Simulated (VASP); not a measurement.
Input of a VASP 6.6.1 run:

Contents of POSCAR:

```
Te2Mo
1.0
    3.4901339362      0.0000000000      0.0000000000
   -1.7450669681      3.0225446514      0.0000000000
    0.0000000000      0.0000000000     31.5341825584
Mo Te
1 2
Direct
    0.3333333333      0.6666666667      0.2854045759
    0.6666666667      0.3333333333      0.3429632458
    0.6666666667      0.3333333333      0.2278459061
```

INCAR.step1

```
SYSTEM = Te2Mo
PREC     = Accurate       ! precision mode
ENCUT    = 520            ! plane-wave cutoff, eV
EDIFF    = 1E-5           ! SCF threshold, eV
ISMEAR   = 0              ! smearing method
SIGMA    = 0.01           ! smearing width, eV
LREAL    = .False.        ! projectors in reciprocal space
LASPH    = .True.         ! aspherical terms in the spheres
NELM     = 80             ! most SCF steps
ALGO     = Normal         ! electronic algorithm
ISIF     = 2              ! what is computed and relaxed
LWAVE    = .True.         ! write WAVECAR
LDIPOL   = .True.       
IDIPOL   = 3            
DIPOL    = 0.5 0.5 0.285
NBANDS   = 20             ! bands
GGA      = PE             ! functional
```

The input INCAR.step2:

```
SYSTEM = Te2Mo
PREC     = Accurate       ! precision mode
ENCUT    = 520            ! plane-wave cutoff, eV
EDIFF    = 1E-7           ! SCF threshold, eV
ISMEAR   = 0              ! smearing method
SIGMA    = 0.01           ! smearing width, eV
LREAL    = .False.        ! projectors in reciprocal space
LASPH    = .True.         ! aspherical terms in the spheres
NELM     = 80             ! most SCF steps
ALGO     = Normal         ! electronic algorithm
ISIF     = 2              ! what is computed and relaxed
LWAVE    = .False.        ! write WAVECAR
LCHARG   = .True.         ! write CHGCAR
LDIPOL   = .True.       
IDIPOL   = 3            
DIPOL    = 0.5 0.5 0.285
GGA      = PE             ! functional
LHFCALC  = .True.         ! exact exchange
HFSCREEN = 0.2079         ! screening, 1/A
PRECFOCK = Normal       
LELF     = .True.         ! ELF
LVHAR    = .True.       
LVACPOTAV= .True.       
NBANDS   = 20             ! bands
ISTART   = 1
```

The input KPOINTS:

```
regular mesh
0
Gamma
  6 6 1
  0 0 0
```

Potentials or basis: VASP PAW PBE potentials, release 64 (Mo_sv, Te).

Launch:

```bash
$ cat potpaw_PBE.64/Mo_sv/POTCAR potpaw_PBE.64/Te/POTCAR > POTCAR
$ cp INCAR.step1 INCAR
$ mpirun -np 1 vasp_std > vasp.out
$ cp INCAR.step2 INCAR
$ mpirun -np 1 vasp_std > vasp.out
```

(1) What does it give for the band gap on the k mesh?

(2) Estimate the largest force.

(3) Estimate the ionisation potential of the upper face.

## Answers

(1) 1.67 eV.

(2) 0.317 eV/Å.

(3) 5.15 eV.

Caveat: the cell differs from its parent crystal (strain -2.0%); the PAW data sets were made with another functional, which shifts forces and pressure a little; spin-orbit coupling is left out, which moves the levels of the heavy elements.

The HSE06 single point behind this (3 atoms in its input) needed 73 min of wall time on one MPI rank of AMD EPYC 7R13. The host was shared with other jobs.
